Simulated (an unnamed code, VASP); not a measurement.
**Ni in VASP and in the unnamed code**

The input INCAR:

```
SYSTEM = Ni
PREC     = Accurate       ! precision mode
ENCUT    = 520            ! plane-wave cutoff, eV
EDIFF    = 1E-8           ! SCF threshold, eV
ISMEAR   = -1             ! smearing method
SIGMA    = 0.05           ! smearing width, eV
LREAL    = .FALSE.        ! projectors in reciprocal space
LASPH    = .TRUE.         ! aspherical terms in the spheres
NELM     = 150            ! most SCF steps
ALGO     = Normal         ! electronic algorithm
ISIF     = 2              ! what is computed and relaxed
LWAVE    = .FALSE.        ! write WAVECAR
LCHARG   = .FALSE.        ! write CHGCAR
ISPIN    = 2              ! spin polarisation
MAGMOM   = 1.5            ! initial moments
LORBIT   = 11             ! projections on sites
LMAXMIX  = 4              ! l up to which the mixer works
GGA      = CA             ! functional
LEFG     = .TRUE.       
NBANDS   = 15             ! bands
```

KPOINTS

```
Automatic mesh
0
G
  20 20 20
  0 0 0
```

The input POSCAR:

```
Ni
1.0
    0.0000000000      1.7620370796      1.7620370796
    1.7620370796      0.0000000000      1.7620370796
    1.7620370796      1.7620370796      0.0000000000
Ni
1
Direct
    0.0000000000      0.0000000000      0.0000000000
```

Input for the unnamed code:

```yaml
crystal:
  lattice:
    - [0.0, 1.7620370796, 1.7620370796]
    - [1.7620370796, 0.0, 1.7620370796]
    - [1.7620370796, 1.7620370796, 0.0]
  atoms:
    - { symbol: Ni, position: [0.0, 0.0, 0.0], spin: 1.5 }
magnetization:
  spin_polarized: true
kpoints:
  mp_grid: { grid: [20, 20, 20] }
scf:
  occupations: { method: fermi_dirac, width: 0.05 }
hamiltonian:
  xc: lda
  pseudopotentials: { kind: all_electron, datasets: crystal }
output:
  forces: true
  stress: true
  eigenvalues: true
  efg: { contact_densities: true }
```

Change from the starting cell: volume scaled by 0.99, crystal datasets.

Alike in both runs: task electric field gradients; functional LDA; k mesh 20 × 20 × 20; occupations fermi-dirac, width 0.05 eV; collinear spin.

|  | VASP | unnamed code |
| --- | --- | --- |
| version | VASP 6.6.1 | unnamed code |
| potentials or method | VASP PAW LDA potentials, release 64 (Ni), cutoff 520 eV | all-electron PAW with datasets made for the crystal, scalar-relativistic |

The unnamed code gave:

```
pressure (GPa)                                                : -17.9
net moment per atom (μB)                                      : 0.62
size of the moment on the site where the two differ most (μB) : 0.65
```

Problem. Which values does VASP return?

Solution. Pressure (GPa): -17.7; net moment per atom (μB): 0.61; size of the moment on the site where the two differ most (μB): 0.61.

LDA's correlation is that of Perdew and Zunger in VASP and of Perdew and Wang (1992) in the unnamed code. Site moments also hang on the region over which each program counts them. The unnamed code ran all-electron here, and VASP with PAW potentials. The unnamed code's warnings: printed levels off.

Run times:

|  | VASP | unnamed code |
| --- | --- | --- |
| wall time | not given | 25 s |
| run on | 1 core | 1 thread |
| processor | Intel Xeon Platinum 8488C (Sapphire Rapids) | Intel Xeon Platinum 8488C (Sapphire Rapids) |
| launch command | `mpirun -np 1 vasp_std > vasp.out` | `dft run input.yaml --threads 1 --pin off --max-ram 3072MiB --backend cpu --events-out ev --progress --plain --runs-dir out` |

Each time is that of a single run on a shared host, so it is rough. A run may also have computed things that aren't shown. The unnamed code was a development build. These times show the scale of the cost.
